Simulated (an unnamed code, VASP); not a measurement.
# One calculation of Fe, two programs

The input INCAR:

```
SYSTEM = Fe
ALGO = Fast ; EDIFF = 1E-7
EDIFFG = -0.005 ; ENCUT = 600
GGA = PE ; IBRION = 2
ISIF = 3 ; ISMEAR = 0
ISPIN = 2 ; LASPH = .TRUE.
LCHARG = .FALSE. ; LMAXMIX = 4
LORBIT = 11 ; LREAL = .FALSE.
LWAVE = .FALSE. ; MAGMOM = 2.65
NELM = 150 ; NSW = 100
PREC = Accurate ; SIGMA = 0.1
```

Contents of KPOINTS:

```
k-points
0
G
  20 20 20
  0 0 0
```

Contents of POSCAR:

```
Fe
1.0
   -1.4315177495      1.4315177495      1.4315177495
    1.4315177495     -1.4315177495      1.4315177495
    1.4315177495      1.4315177495     -1.4315177495
Fe
1
Direct
    0.0000000000      0.0000000000      0.0000000000
```

Input for the unnamed code:

```yaml
crystal:
  lattice:
    - [-1.4315177495, 1.4315177495, 1.4315177495]
    - [1.4315177495, -1.4315177495, 1.4315177495]
    - [1.4315177495, 1.4315177495, -1.4315177495]
  atoms:
    - { symbol: Fe, position: [0.0, 0.0, 0.0], spin: 2.65 }
basis:
  ecutwfc: 420
kpoints:
  mp_grid: { grid: [20, 20, 20] }
hamiltonian:
  xc: pbe
scf:
  occupations: { method: gaussian, width: 0.1 }
output:
  forces: true
  stress: true
  eigenvalues: true
  populations: true
magnetization:
  spin_polarized: true
relax:
  adjacent_minimum: "off"
  f_tol: 0.005
  max_steps: 80
  cell: { stress_tol: 0.05 }
```

Alike in both runs: task relaxation of cell and atoms; functional PBE; k mesh 20 × 20 × 20; occupations gaussian, width 0.1 eV; collinear spin.

|  | VASP | unnamed code |
| --- | --- | --- |
| version | VASP 6.6.1 | unnamed code |
| potentials or method | VASP PAW PBE potentials, release 64 (Fe) | scalar-relativistic, plane waves, PAW |
| plane-wave cutoff (eV) | 600 | 420 |
| valence electrons in the cell | 8 | 16 |

```csv
,VASP,unnamed code,unnamed code less VASP
"gap on the k mesh at the Fermi level, each at its own relaxed structure (eV)",none,none,-
net moment per atom (μB),2.20,2.17,-0.026
size of the moment on the site where the two differ most (μB),2.19,2.22,+0.023
relaxed volume (Å³/atom),11.35,11.36,+0.003
relaxed length of the cell vector where the two differ most in proportion (Å),2.452,2.452,+0.0002
```

Site moments also hang on the region over which each program counts them. A gap of «none» marks a metal or a gap that the smearing closes. VASP's potentials hold 8 valence electrons a cell and the unnamed code's 16, so a difference there can come from the potentials and not from the codes.

Time and hardware:

|  | unnamed code | VASP |
| --- | --- | --- |
| wall time | 25 s | not given |
| run on | 1 thread | 1 core |
| processor | Arm Neoverse V2 | AMD EPYC 9R45 (Zen 5) |
| launch command | `dft run input.yaml --threads 1 --pin off --max-ram 2560MiB --backend cpu --events-out ev --progress --plain --runs-dir out` | `mpirun -np 1 vasp_std > vasp.out` |

Each run was timed once on a host shared with other jobs, which can slow it. The unnamed code's time covers its whole relaxation, of 4 steps. The unnamed code was a development build. These times show the scale of the cost.
